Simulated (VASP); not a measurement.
LiF, 2 atoms in the cell. Symmetry: Fm-3m, No. 225, cubic system. Conventional cell: a = 3.974 Å, b = 3.974 Å, c = 3.974 Å, α = 90.00°, β = 90.00°, γ = 90.00°. F (site symmetry m-3m) has 6 Li at 1.99 Å within 2.6 Å. Within 2.6 Å of Li (site symmetry m-3m) lie 6 F at 1.99 Å. 

- Program: VASP 6.6.1
- Task: single point
- Functional: r2SCAN
- Potentials or basis: VASP PAW PBE potentials, release 64 (F, Li_sv)
- Cutoff: 830 eV
- k mesh: 11 × 11 × 11
- Occupations: fermi-dirac, width 0.05 eV
- Spin: no spin polarisation
- Dipole correction: no
- Further INCAR settings: ALGO = Normal; EDIFF = 1e-06; NBANDS = 12

Potentials or basis: VASP PAW PBE potentials, release 64 (F, Li_sv).

Command:

```console
$ cat potpaw_PBE.64/F/POTCAR potpaw_PBE.64/Li_sv/POTCAR > POTCAR
$ cp INCAR.step1 INCAR
$ mpirun -np 1 vasp_std > vasp.out
$ cp INCAR.step2 INCAR
$ mpirun -np 1 vasp_std > vasp.out
```

Hardware: 1 thread of Intel Xeon 8259CL, on a shared host.

Q: How long does it take, and how much memory?

A: It took 2.5 min on 1 thread of Intel Xeon 8259CL, on a shared host, peak memory 0.16 GiB. Counts: k points 56.
